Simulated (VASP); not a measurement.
# BaMnBiF (P4/nmm) in VASP: single point with PBE+U

Aim: the single point of BaMnBiF with PBE+U.

Everything below comes from runs of VASP 6.6.1. Logs are shortened: lines on timing, memory, paths and dates and some standing lists are left out, and cuts for length are marked.

## (1) The cell of the first run

It takes space group P4/nmm (No. 129, tetragonal). The conventional cell has a = 4.621 Å, b = 4.621 Å, c = 9.642 Å, α = 90.00°, β = 90.00°, γ = 90.00°. Ba (site symmetry 4mm) has 4 F at 2.67 Å within 3.5 Å. Mn (site symmetry -4m2) has 4 Bi at 2.93 Å and 4 Mn at 3.27 Å within 3.9 Å. Within 3.9 Å of Bi (site symmetry 4mm) lie 4 Mn at 2.93 Å and 4 Ba at 3.67 Å and 4 F at 3.80 Å. F (site symmetry -4m2) has 4 Ba at 2.67 Å and 4 F at 3.27 Å within 3.5 Å.

## (2) Single point, PBE+U, collinear spin, ferromagnetic start (25.74 Å³/atom)

The input, INCAR:

```
SYSTEM = BaMnBiF
PREC = Accurate
ENCUT = 600
EDIFF = 1E-6
ISMEAR = 0
SIGMA = 0.05
LREAL = .False.
LASPH = .True.
NELM = 200
ALGO = Normal
ISIF = 2
LWAVE = .False.
LCHARG = .False.
ISPIN = 2
MAGMOM = 0.01 0.01 5.06 5.06 -0.01 -0.01 0 0
LORBIT = 11
LMAXMIX = 4
LDAU = .True.
LDAUTYPE = 2
LDAUL = -1 2 -1 -1
LDAUU = 0 3.9 0 0
LDAUJ = 0 0 0 0
LDAUPRINT = 1
GGA = PE
NBANDS = 59
GGA_COMPAT = .False.
```

The input, KPOINTS:

```
Automatic mesh
0
Gamma
  4 4 2
  0 0 0
```

The input, POSCAR:

```
BaMnBiF
1.0
    4.6211920104      0.0000000000      0.0000000000
    0.0000000000      4.6211920104      0.0000000000
    0.0000000000      0.0000000000      9.6419668162
Ba Mn Bi F
2 2 2 2
Direct
    0.0000000000      0.5000000000      0.6397089542
    0.5000000000      0.0000000000      0.3602910458
    0.5000000000      0.5000000000      0.0000000000
    0.0000000000      0.0000000000      0.0000000000
    0.0000000000      0.5000000000      0.1867462296
    0.5000000000      0.0000000000      0.8132537704
    0.5000000000      0.5000000000      0.5000000000
    0.0000000000      0.0000000000      0.5000000000
```

Potentials or basis: VASP PAW PBE potentials, release 64 (Ba_sv, Mn_pv, Bi_d, F).

Started as:

```console
$ cat potpaw_PBE.64/Ba_sv/POTCAR potpaw_PBE.64/Mn_pv/POTCAR potpaw_PBE.64/Bi_d/POTCAR potpaw_PBE.64/F/POTCAR > POTCAR
$ mpirun -np 1 vasp_std > vasp.out
```

OUTCAR:

```text
SYSTEM = BaMnBiF
   PREC = Accurate
   ENCUT = 600
   EDIFF = 1E-6
   ISMEAR = 0
   LREAL = .False.
   LASPH = .True.
   NELM = 200
   ISIF = 2
   ISPIN = 2
   LORBIT = 11
   GGA = PE

 ion  position               nearest neighbor table
   1  0.000  0.500  0.640-   7 2.67   8 2.67   8 2.67   7 2.67   6 3.67   6 3.67   6 3.67   6 3.67
                             2 4.24   2 4.24   2 4.24   2 4.24
   2  0.500  0.000  0.360-   7 2.67   8 2.67   7 2.67   8 2.67   5 3.67   5 3.67   5 3.67   5 3.67
                             1 4.24   1 4.24   1 4.24   1 4.24
   3  0.500  0.500  0.000-   5 2.93   6 2.93   6 2.93   5 2.93
   4  0.000  0.000  0.000-   5 2.93   6 2.93   5 2.93   6 2.93
   5  0.000  0.500  0.187-   3 2.93   4 2.93   4 2.93   3 2.93   2 3.67   2 3.67   2 3.67   2 3.67

   6  0.500  0.000  0.813-   3 2.93   4 2.93   3 2.93   4 2.93   1 3.67   1 3.67   1 3.67   1 3.67

   7  0.500  0.500  0.500-   1 2.67   2 2.67   2 2.67   1 2.67
   8  0.000  0.000  0.500-   1 2.67   2 2.67   1 2.67   2 2.67

  LATTYP: Found a simple tetragonal cell.
 ALAT       =     4.6211920104
 C/A-ratio  =     2.0864674730

  Lattice vectors:

 A1 = (   4.6211920104,   0.0000000000,   0.0000000000)
 A2 = (   0.0000000000,   4.6211920104,   0.0000000000)
 A3 = (   0.0000000000,   0.0000000000,   9.6419668162)

Analysis of symmetry for initial positions (statically):
=====================================================================
 Subroutine PRICEL returns:
 Original cell was already a primitive cell.

 Routine SETGRP: Setting up the symmetry group for a
 simple tetragonal supercell.

 Subroutine GETGRP returns: Found 16 space group operations
 (whereof  8 operations were pure point group operations)
 out of a pool of 16 trial point group operations.

The static configuration has the point symmetry D_2d.
 The point group associated with its full space group is D_4h.

Analysis of symmetry for dynamics (positions and initial velocities):
=====================================================================
 Subroutine PRICEL returns:
 Original cell was already a primitive cell.

 Routine SETGRP: Setting up the symmetry group for a
 simple tetragonal supercell.

 Subroutine GETGRP returns: Found 16 space group operations
 (whereof  8 operations were pure point group operations)
 out of a pool of 16 trial point group operations.

The dynamic configuration has the point symmetry D_2d.
 The point group associated with its full space group is D_4h.

Analysis of structural, dynamic, and magnetic symmetry:
=====================================================================
 Subroutine PRICEL returns:
[... 226 lines left out ...]
  free energy    TOTEN  =       -42.58816220 eV

  energy without entropy =      -42.58611626  energy(sigma->0) =      -42.58713923

 E-fermi :   5.1215     XC(G=0):  -9.5007

 val. band max:        5.0844228765   @ k =   0.0000   0.0000   0.0000
 cond. band min:       5.1460169959   @ k =   0.0000   0.0000   0.5000
 fundamental gap:      0.0615941193
 Fermi energy:         5.1214861596

 spin component 1

 k-point     1 :       0.0000    0.0000    0.0000
  band No.  band energies     occupation
      1     -46.5434      1.00000
      2     -46.5434      1.00000
      3     -46.5395      1.00000
      4     -46.5365      1.00000
      5     -46.5272      1.00000
      6     -46.5272      1.00000
[... 709 lines left out ...]
     56       8.4953      0.00000
     57       8.9955      0.00000
 Fermi energy:         5.1214861596

 spin component 2

 k-point     1 :       0.0000    0.0000    0.0000
  band No.  band energies     occupation
      1     -41.7530      1.00000
      2     -41.7530      1.00000
      3     -41.7502      1.00000
      4     -41.7462      1.00000
      5     -41.7325      1.00000
      6     -41.7325      1.00000
[... 709 lines left out ...]
     56       9.0622      0.00000
     57       9.1019      0.00000
 [bands above 57 left out]

------------------------ aborting loop because EDIFF is reached ----------------------------------------

  FORCE on cell =-STRESS in cart. coord.  units (eV):
  Direction    XX          YY          ZZ          XY          YZ          ZX
  --------------------------------------------------------------------------------------
  -------------------------------------------------------------------------------------
  Total        3.0824506      3.0824506      3.1093939      0.0000000      0.0000000     -0.0000000
  in kB       23.9846311     23.9846311     24.1942780      0.0000000      0.0000000     -0.0000000
  external PRESSURE =      24.0545134 kB  Pullay stress =       0.0000000 kB

 VOLUME and BASIS-vectors are now :
 -----------------------------------------------------------------------------
  energy-cutoff  :      600.00
  volume of cell :      205.91
      direct lattice vectors                 reciprocal lattice vectors
     4.621192010  0.000000000  0.000000000     0.216394384  0.000000000  0.000000000
     0.000000000  4.621192010  0.000000000     0.000000000  0.216394384  0.000000000
     0.000000000  0.000000000  9.641966816     0.000000000  0.000000000  0.103713280

 POSITION                                       TOTAL-FORCE (eV/Angst)
 -----------------------------------------------------------------------------------
      0.00000      2.31060      6.16805        -0.000000      0.000000      0.090331
      2.31060      0.00000      3.47391         0.000000      0.000000     -0.090331
      2.31060      2.31060      0.00000         0.000000      0.000000      0.000000
      0.00000      0.00000      0.00000         0.000000      0.000000      0.000000
      0.00000      2.31060      1.80060        -0.000000      0.000000     -0.063542
      2.31060      0.00000      7.84137         0.000000      0.000000      0.063542
      2.31060      2.31060      4.82098         0.000000      0.000000      0.000000
      0.00000      0.00000      4.82098         0.000000     -0.000000      0.000000
 -----------------------------------------------------------------------------------
    total drift:                               -0.000000      0.000000     -0.000000

  FREE ENERGIE OF THE ION-ELECTRON SYSTEM (eV)
  ---------------------------------------------------
  free  energy   TOTEN  =       -42.5881621959 eV

  energy  without entropy=      -42.5861162551  energy(sigma->0) =      -42.58713923

 total charge

# of ion       s       p       d       tot
------------------------------------------
    1        2.004   5.621   0.261   7.886
    2        2.004   5.621   0.261   7.886
    3        0.274   6.186   4.829  11.290
    4        0.274   6.186   4.829  11.290
    5        1.437   1.707   9.883  13.028
    6        1.437   1.707   9.883  13.028
    7        1.732   4.357   0.000   6.089
    8        1.732   4.357   0.000   6.089
--------------------------------------------------
tot         10.894  35.744  29.948  76.586

 magnetization (x)

# of ion       s       p       d       tot
------------------------------------------
    1        0.000  -0.000   0.011   0.011
    2        0.000  -0.000   0.011   0.011
    3        0.047   0.048   4.434   4.529
    4        0.047   0.048   4.434   4.529
    5        0.005  -0.028   0.007  -0.015
    6        0.005  -0.028   0.007  -0.015
    7        0.000   0.002   0.000   0.003
    8        0.000   0.002   0.000   0.003
--------------------------------------------------
tot          0.104   0.045   8.905   9.055
```

OSZICAR:

```text
N       E                     dE             d eps       ncg     rms          rms(c)
DAV:   1     0.122525480630E+04    0.12253E+04   -0.48449E+04  2880   0.182E+03
DAV:   2     0.134454662015E+03   -0.10908E+04   -0.10296E+04  2960   0.509E+02
DAV:   3    -0.338004028310E+02   -0.16826E+03   -0.16339E+03  3393   0.208E+02
DAV:   4    -0.442952953708E+02   -0.10495E+02   -0.10367E+02  3885   0.482E+01
DAV:   5    -0.448745036068E+02   -0.57921E+00   -0.57818E+00  4288   0.993E+00    0.150E+01
DAV:   6    -0.416559701447E+02    0.32185E+01   -0.26613E+01  3504   0.307E+01    0.157E+01
DAV:   7    -0.426538066207E+02   -0.99784E+00   -0.42176E+00  3416   0.933E+00    0.737E+00
DAV:   8    -0.425987825739E+02    0.55024E-01   -0.40858E-01  3778   0.353E+00    0.410E+00
DAV:   9    -0.425839609387E+02    0.14822E-01   -0.12676E-01  3200   0.214E+00    0.904E-01
DAV:  10    -0.425863438066E+02   -0.23829E-02   -0.25161E-02  3648   0.779E-01    0.275E-01
DAV:  11    -0.425876722416E+02   -0.13284E-02   -0.40627E-03  3528   0.280E-01    0.142E-01
DAV:  12    -0.425879881191E+02   -0.31588E-03   -0.59022E-04  3944   0.140E-01    0.668E-02
DAV:  13    -0.425881382007E+02   -0.15008E-03   -0.26403E-04  3693   0.835E-02    0.329E-02
DAV:  14    -0.425881558901E+02   -0.17689E-04   -0.47414E-05  3728   0.293E-02    0.172E-02
DAV:  15    -0.425881632101E+02   -0.73200E-05   -0.29955E-05  3202   0.255E-02    0.983E-03
DAV:  16    -0.425881619813E+02    0.12289E-05   -0.29959E-06  3176   0.917E-03    0.344E-03
DAV:  17    -0.425881621959E+02   -0.21462E-06   -0.16085E-06  2500   0.505E-03
   1 F= -.42588162E+02 E0= -.42587139E+02  d E =-.204594E-02  mag=     9.8010
```

It took 11 min on 1 thread of Intel Xeon 8259CL, shared host; peak memory 0.63 GiB.

What came out:

* Free energy: -42.5882 eV
* Pressure: 2.4 GPa
* Largest force: 0.090 eV/Å
* Net moment: 9.80 μB per cell
* Site moments: Ba +0.01; Mn +4.53; Bi -0.01; F +0.00 μB
* Valence electrons inside the program's atomic spheres: Ba 7.89; Mn 11.29; Bi 13.03; F 6.09

Forces on the atoms (eV/Å):
```
Ba   0.000  0.000  0.090
Ba   0.000  0.000 -0.090
Mn   0.000  0.000  0.000
Mn   0.000  0.000  0.000
Bi   0.000  0.000 -0.064
Bi   0.000  0.000  0.064
F    0.000  0.000  0.000
F    0.000  0.000  0.000
```

Eigenvalues of the final occupation matrices:
| site | spin | trace | eigenvalues |
| --- | --- | --- | --- |
| site 3 d | 1 | 4.64 | 0.93 0.93 0.93 0.93 0.93 |
| site 3 d | 2 | 0.20 | 0.02 0.02 0.05 0.05 0.05 |
| site 4 d | 1 | 4.64 | 0.93 0.93 0.93 0.93 0.93 |
| site 4 d | 2 | 0.20 | 0.02 0.02 0.05 0.05 0.05 |

Caveat: spin-orbit coupling is left out, which moves the levels of the heavy elements; the run started ferromagnetic, and an antiferromagnetic order may lie lower in energy.
